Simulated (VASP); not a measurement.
# SiO2 in VASP: single point with LDA

Aim: the single point of SiO2 with LDA.

Everything below comes from runs of VASP 6.6.1. Logs are shortened: lines on timing, memory, paths and dates and some standing lists are left out, and cuts for length are marked.

## Step 1: The cell of the first run

The typed cell holds 12 atoms: a = 4.897 Å, b = 8.135 Å, c = 5.037 Å, α = 90.00°, β = 119.09°, γ = 90.00°.

## Step 2: Single point, LDA

The input, INCAR:

```
PREC = Accurate
ENCUT = 600
EDIFF = 1E-6
ISMEAR = 0
SIGMA = 0.02
LREAL = False
LASPH = True
NELM = 120
ALGO = Normal
ISIF = 2
LWAVE = False
LCHARG = False
GGA = CA
NBANDS = 44
GGA_COMPAT = False
```

The input, KPOINTS:

```
Automatic mesh
0
Gamma
  6 4 6
```

The input, POSCAR:

```
SiO2
1.0
    4.8974030978      0.0000000000     -0.0224481969
    0.0000000000      8.1353931558      0.0000000000
   -2.4284640608      0.0000000000      4.4124183300
Si O
4 8
Direct
    0.5666148693      0.9384467897      0.3275651815
    0.4333851307      0.4384467897      0.6724348185
    0.2390655314      0.0640532728      0.6724645608
    0.7609344686      0.5640532728      0.3275354392
    0.8705578277      0.0532864655      0.4386094059
    0.1294421723      0.5532864655      0.5613905941
    0.3014884167      0.0012583969      0.0000215667
    0.5680332611      0.4492061734      0.4385698624
    0.3460728631      0.2512499017      0.6921392617
    0.6985115833      0.5012583969      0.9999784333
    0.4319667389      0.9492061734      0.5614301376
    0.6539271369      0.7512499017      0.3078607383
```

Potentials or basis: VASP PAW LDA potentials, release 64 (Si, O).

Started as:

```bash
$ cat potpaw_LDA.64/Si/POTCAR potpaw_LDA.64/O/POTCAR > POTCAR
$ mpirun -np 1 vasp_std > vasp.out
```

OUTCAR:

```text
PREC = Accurate
   ENCUT = 600
   EDIFF = 1E-6
   ISMEAR = 0
   LREAL = False
   LASPH = True
   NELM = 120
   ISIF = 2
   GGA = CA

 ion  position               nearest neighbor table
   1  0.567  0.938  0.328-  12 1.60  11 1.61   7 1.61   5 1.61   3 3.06   3 3.06   3 3.06
   2  0.433  0.438  0.672-   9 1.60   8 1.61  10 1.61   6 1.61   4 3.06   4 3.06   4 3.06
   3  0.239  0.064  0.672-   9 1.60   5 1.61   7 1.61  11 1.61   1 3.06   1 3.06   1 3.06
   4  0.761  0.564  0.328-  12 1.60   6 1.61  10 1.61   8 1.61   2 3.06   2 3.06   2 3.06
   5  0.871  0.053  0.439-   3 1.61   1 1.61
   6  0.129  0.553  0.561-   4 1.61   2 1.61
   7  0.301  0.001  0.000-   3 1.61   1 1.61
   8  0.568  0.449  0.439-   2 1.61   4 1.61
   9  0.346  0.251  0.692-   3 1.60   2 1.60
  10  0.699  0.501  1.000-   4 1.61   2 1.61
  11  0.432  0.949  0.561-   1 1.61   3 1.61
  12  0.654  0.751  0.308-   4 1.60   1 1.60

  LATTYP: Found a simple monoclinic cell.
 ALAT       =     4.8974545454
 B/A-ratio  =     1.6611472512
 C/A-ratio  =     1.0284023379
 COS(beta)  =    -0.4861783784

  Lattice vectors:

 A1 = (   4.8974030978,   0.0000000000,  -0.0224481969)
 A2 = (   0.0000000000,   8.1353931558,   0.0000000000)
 A3 = (  -2.4284640608,   0.0000000000,   4.4124183300)

Analysis of symmetry for initial positions (statically):
=====================================================================
 Subroutine PRICEL returns:
 Original cell was already a primitive cell.

 Routine SETGRP: Setting up the symmetry group for a
 simple monoclinic supercell.

 Subroutine GETGRP returns: Found  2 space group operations
 (whereof  1 operations were pure point group operations)
 out of a pool of  4 trial point group operations.

The static configuration has the point symmetry C_1 .
 The point group associated with its full space group is C_2 .

Analysis of symmetry for dynamics (positions and initial velocities):
=====================================================================
 Subroutine PRICEL returns:
 Original cell was already a primitive cell.

 Routine SETGRP: Setting up the symmetry group for a
 simple monoclinic supercell.

 Subroutine GETGRP returns: Found  2 space group operations
 (whereof  1 operations were pure point group operations)
 out of a pool of  4 trial point group operations.

The dynamic configuration has the point symmetry C_1 .
 The point group associated with its full space group is C_2 .

 Subroutine INISYM returns: Found  2 space group operations
 (whereof  1 operations are pure point group operations),
 and found     1 'primitive' translations

----------------------------------------------------------------------------------------

                                     Primitive cell

  volume of cell :     175.3574

  direct lattice vectors                    reciprocal lattice vectors
     4.897403098  0.000000000 -0.022448197     0.204706268  0.000000000  0.112664253
     0.000000000  8.135393156  0.000000000     0.000000000  0.122919689  0.000000000
    -2.428464061  0.000000000  4.412418330     0.001041444  0.000000000  0.227206270

  length of vectors
     4.897454545  8.135393156  5.036553704     0.233661914  0.122919689  0.227208657

  position of ions in fractional coordinates (direct lattice)
     0.566614869  0.938446790  0.327565181
     0.433385131  0.438446790  0.672434819
     0.239065531  0.064053273  0.672464561
     0.760934469  0.564053273  0.327535439
     0.870557828  0.053286466  0.438609406
     0.129442172  0.553286466  0.561390594
     0.301488417  0.001258397  0.000021567
     0.568033261  0.449206173  0.438569862
     0.346072863  0.251249902  0.692139262
     0.698511583  0.501258397  0.999978433
     0.431966739  0.949206173  0.561430138
     0.653927137  0.751249902  0.307860738

  ion indices of the primitive-cell ions
   primitive index   ion index
                 1           1
                 2           2
                 3           3
                 4           4
                 5           5
                 6           6
                 7           7
                 8           8
                 9           9
                10          10
                11          11
                12          12

----------------------------------------------------------------------------------------

 KPOINTS: Automatic mesh

Automatic generation of k-mesh.
 Grid dimensions read from file:
 generate k-points for:    6    4    6

 Generating k-lattice:

  Cartesian coordinates                     Fractional coordinates (reciprocal lattice)
     0.034117711  0.000000000  0.018777375     0.166666667  0.000000000 -0.000000000
     0.000000000  0.030729922  0.000000000     0.000000000  0.250000000  0.000000000
     0.000173574  0.000000000  0.037867712     0.000000000  0.000000000  0.166666667

  Length of vectors
     0.038943652  0.030729922  0.037868109

  Shift w.r.t. Gamma in fractional coordinates (k-lattice)
     0.000000000  0.000000000  0.000000000

 Subroutine IBZKPT returns following result:
 ===========================================

 Found     60 irreducible k-points:

 Following reciprocal coordinates:
            Coordinates               Weight
  0.000000  0.000000  0.000000      1.000000
  0.166667  0.000000  0.000000      2.000000
  0.333333  0.000000  0.000000      2.000000
  0.500000  0.000000  0.000000      1.000000
  0.000000  0.250000  0.000000      2.000000
  0.166667  0.250000  0.000000      4.000000
[... 16 lines left out ...]
 -0.333333  0.250000  0.166667      4.000000
 -0.166667  0.250000  0.166667      4.000000
 [... further k-points ...]
   k-points           NKPTS =     60   k-points in BZ     NKDIM =     60   number of bands    NBANDS=     44
   number of dos      NEDOS =    301   number of ions     NIONS =     12
   total plane-waves  NPLWV = 112000
   dimension x,y,z NGX =    40 NGY =   70 NGZ =   40
   dimension x,y,z NGXF=    80 NGYF=  140 NGZF=   80
   ions per type =               4   8
   NGX,Y,Z   is equivalent  to a cutoff of  13.58, 14.30, 13.20 a.u.
   NGXF,Y,Z  is equivalent  to a cutoff of  27.16, 28.61, 26.41 a.u.
 SYSTEM =  unknown system
   PREC   = accura    normal or accurate (medium, high low for compatibility)
   ISTART =      0    job   : 0-new  1-cont  2-samecut
   ICHARG =      2    charge: 1-file 2-atom 10-const
   ISPIN  =      1    spin polarized calculation?
   LNONCOLLINEAR =      F non collinear calculations
   LSORBIT =      F    spin-orbit coupling
   LASPH  =      T    aspherical Exc in radial PAW
   ENCUT  =  600.0 eV  44.10 Ry    6.64 a.u.   9.78 16.25 10.06*2*pi/ulx,y,z
   NELM   =    120;   NELMIN=  2; NELMDL= -5     # of ELM steps
   EDIFF  = 0.1E-05   stopping-criterion for ELM
   LREAL  =      F    real-space projection
   EDIFFG = 0.1E-04   stopping-criterion for IOM
   NSW    =      0    number of steps for IOM
   IBRION =     -1    ionic relax: 0-MD 1-quasi-New 2-CG
   NFREE  =      0    steps in history (QN), initial steepest desc. (CG)
   ISIF   =      2    stress and relaxation
   ISYM   =      2    0-nonsym 1-usesym 2-fastsym
   POTIM  = 0.5000    time-step for ionic-motion
   TEBEG  =    0.0;   TEEND  =   0.0 temperature during run
   PSTRESS=    0.0 pullay stress
   NELECT =      64.0000    total number of electrons
   NUPDOWN=      -1.0000    fix difference up-down
   EMIN   =  10.00;   EMAX   =-10.00  energy-range for DOS
   EFERMI =   0.00;   METHOD = LEGACY
   ISMEAR =     0;   SIGMA  =   0.02  broadening in eV -4-tet -1-fermi 0-gaus
   EFERMI_NEDOS =   21; number of points for ismear=-14 and -15
   IALGO  =     38    algorithm
   IMIX   =      4    mixing-type and parameters
     AMIX     =   0.40;   BMIX     =  1.00
     AMIX_MAG =   1.60;   BMIX_MAG =  1.00
  volume/ion in A,a.u.               =      14.61        98.61
  Fermi-wavevector in a.u.,A,eV,Ry     =   1.169931  2.210848 18.622808  1.368738
  Thomas-Fermi vector in A             =   2.306396
   LORBIT       =      0    0 simple, 1 ext, 2 COOP (PROOUT), +10 PAW based schemes
   GGA     = CA    functional components
   LHFCALC =     F    Hartree Fock is set to
   AEXX    =    0.0000 exact exchange contribution
   IVDW    =     0    specifies the selected vdW correction
   LEPSILON=     F    determine dielectric tensor
   LRPA    =     F    only Hartree local field effects (RPA)
 non-spin polarized calculation
 Gauss-broadening in eV      SIGMA  =   0.02
  energy-cutoff  :      600.00
  volume of cell :      175.36
 maximum number of plane-waves:      5888
   NGX = 19   NGY = 33   NGZ = 21

 number of electron      64.0000005 magnetization

 Free energy of the ion-electron system (eV)
  ---------------------------------------------------
  ext. energy  EPLUGINS =         0.00000000
  ---------------------------------------------------
  free energy    TOTEN  =      -103.77499877 eV

  energy without entropy =     -103.77499877  energy(sigma->0) =     -103.77499877

 E-fermi :  -0.2343     XC(G=0):  -8.8530

 val. band max:       -0.3193273545   @ k =   0.0000   0.0000   0.0000
 cond. band min:       5.2342436691   @ k =   0.0000   0.0000   0.0000
 fundamental gap:      5.5535710237
 Fermi energy:        -0.2342852484

 k-point     1 :       0.0000    0.0000    0.0000
  band No.  band energies     occupation
      1     -19.5131      2.00000
      2     -19.0625      2.00000
      3     -18.0306      2.00000
      4     -17.3448      2.00000
      5     -17.3272      2.00000
      6     -17.3233      2.00000
[... 36 lines left out ...]
     43      11.0102      0.00000
     44      11.0442      0.00000

 k-point     2 :       0.1667    0.0000    0.0000
  band No.  band energies     occupation
      1     -19.4347      2.00000
      2     -18.9798      2.00000
      3     -18.1197      2.00000
      4     -17.4554      2.00000
      5     -17.3520      2.00000
      6     -17.3384      2.00000
[... 36 lines left out ...]
     43      10.7625      0.00000
     44      11.1058      0.00000

 k-point     3 :       0.3333    0.0000    0.0000
  band No.  band energies     occupation
      1     -19.2256      2.00000
      2     -18.7585      2.00000
      3     -18.3624      2.00000
      4     -17.7725      2.00000
      5     -17.3673      2.00000
      6     -17.3570      2.00000
[... 36 lines left out ...]
     43      10.7486      0.00000
     44      10.9838      0.00000

 k-point     4 :       0.5000    0.0000    0.0000
  band No.  band energies     occupation
      1     -19.0488      2.00000
      2     -18.5892      2.00000
      3     -18.5423      2.00000
      4     -18.0063      2.00000
      5     -17.3693      2.00000
      6     -17.3652      2.00000
[... 882 lines left out ...]
     43      10.3438      0.00000
     44      10.5761      0.00000

 k-point    23 :      -0.3333    0.2500    0.1667
  band No.  band energies     occupation
      1     -19.2424      2.00000
      2     -18.9379      2.00000
      3     -18.1593      2.00000
      4     -17.7520      2.00000
      5     -17.3599      2.00000
      6     -17.3548      2.00000
[... 36 lines left out ...]
     43      10.3337      0.00000
     44      10.9703      0.00000

 k-point    24 :      -0.1667    0.2500    0.1667
  band No.  band energies     occupation
      1     -19.3872      2.00000
      2     -19.0792      2.00000
      3     -17.9915      2.00000
      4     -17.5363      2.00000
      5     -17.3474      2.00000
      6     -17.3384      2.00000
[... 36 lines left out ...]
     43      10.5792      0.00000
     44      11.1083      0.00000

 [... further k-points ...]

------------------------ aborting loop because EDIFF is reached ----------------------------------------

  FORCE on cell =-STRESS in cart. coord.  units (eV):
  Direction    XX          YY          ZZ          XY          YZ          ZX
  --------------------------------------------------------------------------------------
  -------------------------------------------------------------------------------------
  Total        0.1881503      0.0573997      0.2147816      0.0000000      0.0000000      0.0000899
  in kB        1.7190616      0.5244402      1.9623824      0.0000000      0.0000000      0.0008212
  external PRESSURE =       1.4019614 kB  Pullay stress =       0.0000000 kB

 VOLUME and BASIS-vectors are now :
 -----------------------------------------------------------------------------
  energy-cutoff  :      600.00
  volume of cell :      175.36
      direct lattice vectors                 reciprocal lattice vectors
     4.897403098  0.000000000 -0.022448197     0.204706268  0.000000000  0.112664253
     0.000000000  8.135393156  0.000000000     0.000000000  0.122919689  0.000000000
    -2.428464061  0.000000000  4.412418330     0.001041444  0.000000000  0.227206270

 POSITION                                       TOTAL-FORCE (eV/Angst)
 -----------------------------------------------------------------------------------
      1.97946      7.63463      1.43264        -0.012624     -0.021603     -0.008095
      0.48948      3.56694      2.95734         0.012624     -0.021603      0.008095
     -0.46226      0.52110      2.96183        -0.012585      0.021791      0.008220
      2.93119      4.58880      1.42814         0.012585      0.021791     -0.008220
      3.19833      0.43351      1.91579        -0.002059      0.006212     -0.009038
     -0.72939      4.50120      2.47418         0.002059      0.006212      0.009038
      1.47646      0.01024     -0.00667        -0.012164     -0.000322      0.000118
      1.71684      3.65447      1.92240         0.001660     -0.006096     -0.008970
      0.01402      2.04402      3.04624         0.000033      0.000019      0.000157
      0.99248      4.07793      4.39664         0.012164     -0.000322     -0.000118
      0.75210      7.72217      2.46757        -0.001660     -0.006096      0.008970
      2.45492      6.11171      1.34373        -0.000033      0.000019     -0.000157
 -----------------------------------------------------------------------------------
    total drift:                                0.000000     -0.001146     -0.000001

  FREE ENERGIE OF THE ION-ELECTRON SYSTEM (eV)
  ---------------------------------------------------
  free  energy   TOTEN  =      -103.7749987664 eV

  energy  without entropy=     -103.7749987664  energy(sigma->0) =     -103.77499877
```

Wall time 17 min (1 thread of Intel Xeon 8259CL, shared host); peak memory 0.52 GiB.

Results:

```
Free energy            : -103.7750 eV
Pressure               : 0.1 GPa
Largest force          : 0.026 eV/Å
Band gap on the k mesh : 5.55 eV
```

Forces in eV/Å, atoms in the order of the input:
```
Si  -0.013 -0.022 -0.008
Si   0.013 -0.022  0.008
Si  -0.013  0.022  0.008
Si   0.013  0.022 -0.008
O   -0.002  0.006 -0.009
O    0.002  0.006  0.009
O   -0.012  0.000  0.000
O    0.002 -0.006 -0.009
O    0.000  0.000  0.000
O    0.012  0.000  0.000
O   -0.002 -0.006  0.009
O    0.000  0.000  0.000
```

Stress tensor (GPa, compression positive):
```
0.17 0.00 0.00
0.00 0.05 0.00
0.00 0.00 0.20
```

Levels at points of the mesh, in eV from the valence-band top:
| k point | band 30 | band 31 | band 32 | band 33 | band 34 | band 35 |
| --- | --- | --- | --- | --- | --- | --- |
| (0.00, 0.00, 0.00) | -0.36 | -0.15 | 0.00 | 5.55 | 7.94 | 8.49 |
| (0.50, 0.00, 0.00) | -0.64 | -0.49 | -0.14 | 8.03 | 8.06 | 8.95 |
| (0.00, 0.50, 0.00) | -0.37 | -0.27 | -0.27 | 6.43 | 6.43 | 8.78 |
| (0.50, 0.50, 0.00) | -0.62 | -0.42 | -0.42 | 8.27 | 8.27 | 8.71 |
| (0.00, 0.00, 0.50) | -0.76 | -0.57 | -0.01 | 7.87 | 8.16 | 8.88 |
| (0.50, 0.00, 0.50) | -0.64 | -0.49 | -0.14 | 8.03 | 8.06 | 8.95 |
| (0.00, 0.50, 0.50) | -0.67 | -0.37 | -0.37 | 8.24 | 8.24 | 8.50 |
| (0.50, 0.50, 0.50) | -0.62 | -0.42 | -0.42 | 8.27 | 8.27 | 8.71 |
